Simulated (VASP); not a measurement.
# Ca3Zr2N (P4/mmm) in VASP: a series of runs, part 3 of 3

VASP 6.6.1.

### 5 Single point, PBE

This run uses another cell than the first one, of 23.16 Å³/atom.

Contents of INCAR:

```
SYSTEM = Ca3Zr2N
PREC = Accurate ; ENCUT = 520
EDIFF = 1E-6 ; ISMEAR = 0
SIGMA = 0.1 ; LREAL = .False.
LASPH = .True. ; NELM = 60
ALGO = Normal ; ISIF = 2
LWAVE = .False. ; LCHARG = .False.
GGA = PE ; NBANDS = 38
```

Contents of KPOINTS:

```
regular mesh
0
Gamma
  12 12 4
  0 0 0
```

Contents of POSCAR:

```
Ca3Zr2N
1.0
    3.0887891210      0.0000000000      0.0000000000
    0.0000000000      3.0887891210      0.0000000000
    0.0000000000      0.0000000000     14.5638170175
Ca Zr N
3 2 1
Direct
    0.0000000000      0.0000000000      0.9098416623
    0.0000000000      0.0000000000      0.0901583377
    0.0000000000      0.0000000000      0.5000000000
    0.5000000000      0.5000000000      0.3108624100
    0.5000000000      0.5000000000      0.6891375900
    0.5000000000      0.5000000000      0.0000000000
```

Potentials or basis: VASP PAW PBE potentials, release 64 (Ca_sv, Zr_sv, N).

Started as:

```bash
$ cat potpaw_PBE.64/Ca_sv/POTCAR potpaw_PBE.64/Zr_sv/POTCAR potpaw_PBE.64/N/POTCAR > POTCAR
$ mpirun -np 1 vasp_std > vasp.out
```

OUTCAR:

```text
SYSTEM = Ca3Zr2N
   PREC = Accurate
   ENCUT = 520
   EDIFF = 1E-6
   ISMEAR = 0
   LREAL = .False.
   LASPH = .True.
   NELM = 60
   ISIF = 2
   GGA = PE

 ion  position               nearest neighbor table
   1  0.000  0.000  0.910-   2 2.63
   2  0.000  0.000  0.090-   1 2.63
   3  0.000  0.000  0.500-   4 3.52   5 3.52   4 3.52   5 3.52   4 3.52   5 3.52   4 3.52   5 3.52

   4  0.500  0.500  0.311-   3 3.52   3 3.52   3 3.52   3 3.52
   5  0.500  0.500  0.689-   3 3.52   3 3.52   3 3.52   3 3.52
   6  0.500  0.500  0.000-

  LATTYP: Found a simple tetragonal cell.
 ALAT       =     3.0887891210
 C/A-ratio  =     4.7150570813

  Lattice vectors:

 A1 = (   3.0887891210,   0.0000000000,   0.0000000000)
 A2 = (   0.0000000000,   3.0887891210,   0.0000000000)
 A3 = (   0.0000000000,   0.0000000000,  14.5638170175)

Analysis of symmetry for initial positions (statically):
=====================================================================
 Subroutine PRICEL returns:
 Original cell was already a primitive cell.

 Routine SETGRP: Setting up the symmetry group for a
 simple tetragonal supercell.

 Subroutine GETGRP returns: Found 16 space group operations
 (whereof 16 operations were pure point group operations)
 out of a pool of 16 trial point group operations.

The static configuration has the point symmetry D_4h.

Analysis of symmetry for dynamics (positions and initial velocities):
=====================================================================
 Subroutine PRICEL returns:
 Original cell was already a primitive cell.

 Routine SETGRP: Setting up the symmetry group for a
 simple tetragonal supercell.

 Subroutine GETGRP returns: Found 16 space group operations
 (whereof 16 operations were pure point group operations)
 out of a pool of 16 trial point group operations.

The dynamic configuration has the point symmetry D_4h.

 Subroutine INISYM returns: Found 16 space group operations
 (whereof 16 operations are pure point group operations),
 and found     1 'primitive' translations

----------------------------------------------------------------------------------------

                                     Primitive cell

  volume of cell :     138.9478

  direct lattice vectors                    reciprocal lattice vectors
     3.088789121  0.000000000  0.000000000     0.323751464  0.000000000  0.000000000
     0.000000000  3.088789121  0.000000000     0.000000000  0.323751464  0.000000000
     0.000000000  0.000000000 14.563817017     0.000000000  0.000000000  0.068663318

  length of vectors
     3.088789121  3.088789121 14.563817017     0.323751464  0.323751464  0.068663318

  position of ions in fractional coordinates (direct lattice)
     0.000000000  0.000000000  0.909841662
     0.000000000  0.000000000  0.090158338
     0.000000000  0.000000000  0.500000000
     0.500000000  0.500000000  0.310862410
     0.500000000  0.500000000  0.689137590
     0.500000000  0.500000000  0.000000000

  ion indices of the primitive-cell ions
   primitive index   ion index
                 1           1
                 2           2
                 3           3
                 4           4
                 5           5
                 6           6

[... 29 lines left out ...]
  0.083333  0.000000  0.000000      4.000000
  0.166667  0.000000  0.000000      4.000000
  0.250000  0.000000  0.000000      4.000000
  0.333333  0.000000  0.000000      4.000000
  0.416667  0.000000  0.000000      4.000000
[... 16 lines left out ...]
  0.333333  0.333333  0.000000      4.000000
  0.416667  0.333333  0.000000      8.000000
 [... further k-points ...]
   k-points           NKPTS =     84   k-points in BZ     NKDIM =     84   number of bands    NBANDS=     38
   number of dos      NEDOS =    301   number of ions     NIONS =      6
   total plane-waves  NPLWV =  62208
   dimension x,y,z NGX =    24 NGY =   24 NGZ =  108
   dimension x,y,z NGXF=    48 NGYF=   48 NGZF=  216
   ions per type =               3   2   1
   NGX,Y,Z   is equivalent  to a cutoff of  12.92, 12.92, 12.33 a.u.
   NGXF,Y,Z  is equivalent  to a cutoff of  25.83, 25.83, 24.66 a.u.
 SYSTEM =  Ca3Zr2N
   PREC   = accura    normal or accurate (medium, high low for compatibility)
   ISTART =      0    job   : 0-new  1-cont  2-samecut
   ICHARG =      2    charge: 1-file 2-atom 10-const
   ISPIN  =      1    spin polarized calculation?
   LNONCOLLINEAR =      F non collinear calculations
   LSORBIT =      F    spin-orbit coupling
   LASPH  =      T    aspherical Exc in radial PAW
   ENCUT  =  520.0 eV  38.22 Ry    6.18 a.u.   5.74  5.74 27.08*2*pi/ulx,y,z
   NELM   =     60;   NELMIN=  2; NELMDL= -5     # of ELM steps
   EDIFF  = 0.1E-05   stopping-criterion for ELM
   LREAL  =      F    real-space projection
   EDIFFG = 0.1E-04   stopping-criterion for IOM
   NSW    =      0    number of steps for IOM
   IBRION =     -1    ionic relax: 0-MD 1-quasi-New 2-CG
   NFREE  =      0    steps in history (QN), initial steepest desc. (CG)
   ISIF   =      2    stress and relaxation
   ISYM   =      2    0-nonsym 1-usesym 2-fastsym
   POTIM  = 0.5000    time-step for ionic-motion
   TEBEG  =    0.0;   TEEND  =   0.0 temperature during run
   PSTRESS=    0.0 pullay stress
   NELECT =      59.0000    total number of electrons
   NUPDOWN=      -1.0000    fix difference up-down
   EMIN   =  10.00;   EMAX   =-10.00  energy-range for DOS
   EFERMI =   0.00;   METHOD = LEGACY
   ISMEAR =     0;   SIGMA  =   0.10  broadening in eV -4-tet -1-fermi 0-gaus
   EFERMI_NEDOS =   21; number of points for ismear=-14 and -15
   IALGO  =     38    algorithm
   IMIX   =      4    mixing-type and parameters
     AMIX     =   0.40;   BMIX     =  1.00
     AMIX_MAG =   1.60;   BMIX_MAG =  1.00
  volume/ion in A,a.u.               =      23.16       156.28
  Fermi-wavevector in a.u.,A,eV,Ry     =   1.230481  2.325272 20.600358  1.514084
  Thomas-Fermi vector in A             =   2.365328
   LORBIT       =      0    0 simple, 1 ext, 2 COOP (PROOUT), +10 PAW based schemes
   GGA     = PE    functional components
   LHFCALC =     F    Hartree Fock is set to
   AEXX    =    0.0000 exact exchange contribution
   IVDW    =     0    specifies the selected vdW correction
   LEPSILON=     F    determine dielectric tensor
   LRPA    =     F    only Hartree local field effects (RPA)
 non-spin polarized calculation
 Gauss-broadening in eV      SIGMA  =   0.10
  energy-cutoff  :      520.00
  volume of cell :      138.95
 maximum number of plane-waves:      3784
 NGX is ok and might be reduce to    24

 number of electron      59.0000008 magnetization

 Free energy of the ion-electron system (eV)
  ---------------------------------------------------
  ext. energy  EPLUGINS =         0.00000000
  ---------------------------------------------------
  free energy    TOTEN  =       -30.34942394 eV

  energy without entropy =      -30.31141438  energy(sigma->0) =      -30.33041916

 E-fermi :   4.9533     XC(G=0):  -9.8688

 val. band max:        4.9371171637   @ k =   0.2500   0.2500   0.5000
 cond. band min:       4.9582579977   @ k =   0.4167   0.0833   0.0000
 fundamental gap:      0.0211408340
 Fermi energy:         4.9532926081

 k-point     1 :       0.0000    0.0000    0.0000
  band No.  band energies     occupation
      1     -43.9134      2.00000
      2     -43.9134      2.00000
      3     -35.5652      2.00000
      4     -35.3760      2.00000
      5     -35.1731      2.00000
      6     -21.9702      2.00000
[... 973 lines left out ...]
     37       7.8543      0.00000
     38       8.7646      0.00000

 [... further k-points ...]

------------------------ aborting loop because EDIFF is reached ----------------------------------------

  FORCE on cell =-STRESS in cart. coord.  units (eV):
  Direction    XX          YY          ZZ          XY          YZ          ZX
  --------------------------------------------------------------------------------------
  -------------------------------------------------------------------------------------
  Total        0.1108981      0.1108981      0.1316268      0.0000000      0.0000000      0.0000000
  in kB        1.2787420      1.2787420      1.5177608      0.0000000      0.0000000      0.0000000
  external PRESSURE =       1.3584149 kB  Pullay stress =       0.0000000 kB

 VOLUME and BASIS-vectors are now :
 -----------------------------------------------------------------------------
  energy-cutoff  :      520.00
  volume of cell :      138.95
      direct lattice vectors                 reciprocal lattice vectors
     3.088789121  0.000000000  0.000000000     0.323751464  0.000000000  0.000000000
     0.000000000  3.088789121  0.000000000     0.000000000  0.323751464  0.000000000
     0.000000000  0.000000000 14.563817017     0.000000000  0.000000000  0.068663318

 POSITION                                       TOTAL-FORCE (eV/Angst)
 -----------------------------------------------------------------------------------
      0.00000      0.00000     13.25077         0.000000     -0.000000     -0.059770
      0.00000      0.00000      1.31305         0.000000     -0.000000      0.059770
      0.00000      0.00000      7.28191         0.000000     -0.000000      0.000000
      1.54439      1.54439      4.52734        -0.000000     -0.000000     -0.002378
      1.54439      1.54439     10.03647         0.000000      0.000000      0.002378
      1.54439      1.54439      0.00000         0.000000     -0.000000      0.000000
 -----------------------------------------------------------------------------------
    total drift:                                0.000000     -0.000000     -0.000000

  FREE ENERGIE OF THE ION-ELECTRON SYSTEM (eV)
  ---------------------------------------------------
  free  energy   TOTEN  =       -30.3494239425 eV

  energy  without entropy=      -30.3114143843  energy(sigma->0) =      -30.33041916
```

It took 11 min on 1 thread of Oxide Virtual Turin-like, shared host; peak memory 0.48 GiB.

What came out:

```
Free energy            : -30.3494 eV
Pressure               : 0.1 GPa
Largest force          : 0.060 eV/Å
Band gap on the k mesh : zero (an odd number of electrons rules out a gap without spin polarisation)
```

Forces on the atoms (eV/Å):
```
Ca   0.000  0.000 -0.060
Ca   0.000  0.000  0.060
Ca   0.000  0.000  0.000
Zr   0.000  0.000 -0.002
Zr   0.000  0.000  0.002
N    0.000  0.000  0.000
```

Levels at points of the mesh, in eV from the Fermi level:
```tsv
k point	band 27	band 28	band 29	band 30	band 31	band 32	band 33	band 34
(0.00, 0.00, 0.00)	-1.03	-0.98	-0.20	-0.03	-0.03	0.47	1.82	1.89
(0.50, 0.00, 0.00)	-0.96	-0.13	0.07	0.23	0.26	0.81	0.99	1.18
(0.50, 0.50, 0.00)	-0.72	-0.38	-0.38	0.03	0.03	2.01	2.08	2.51
(0.00, 0.00, 0.50)	-1.00	-0.98	-0.23	-0.03	-0.03	0.41	1.85	1.86
(0.50, 0.00, 0.50)	-0.94	-0.13	0.16	0.16	0.17	0.84	0.86	1.34
(0.50, 0.50, 0.50)	-0.70	-0.37	-0.37	0.01	0.01	1.54	2.55	2.55
```

### 6 Overview

| task | cell | k mesh | cutoff (eV) | gap on the mesh (eV) | pressure (GPa) | largest force (eV/Å) |
| --- | --- | --- | --- | --- | --- | --- |
| single point | a = 3.323, b = 3.323, c = 10.061 Å, 6 atoms, atomic positions A | 6 × 6 × 2 | 520 | none | 19.8 | 5.67 |
| single point | a = 3.091, b = 3.091, c = 14.575 Å, 6 atoms, atomic positions B | 6 × 6 × 2 | 520 | none | 0.3 | 0.07 |
| relaxation of cell and atoms | relaxed from a = 3.323, b = 3.323, c = 10.061 Å, 6 atoms, atomic positions A | 6 × 6 × 2 | 600 | none | 0.1 | 0.04 |
| single point | a = 3.089, b = 3.089, c = 14.564 Å, 6 atoms, atomic positions C | 12 × 12 × 4 | 520 | none | 0.1 | 0.06 |

Alike in all rows: level PBE; potentials or basis VASP PAW PBE potentials, release 64 (Ca_sv, Zr_sv, N); no spin polarisation; smearing gaussian 0.1 eV.

Caveats: the cell stands under pressure (at least some runs); forces of over 1 eV/Å act on the atoms, so gaps and moduli don't describe the material at rest (at least some runs); the volume moved by over 15 % at a fixed basis, so the end points are rough (at least some runs).

Absolute energies hang on the potentials; compare differences alone.

The gap in the log of VASP goes by the Fermi energy; the results here count the filled bands.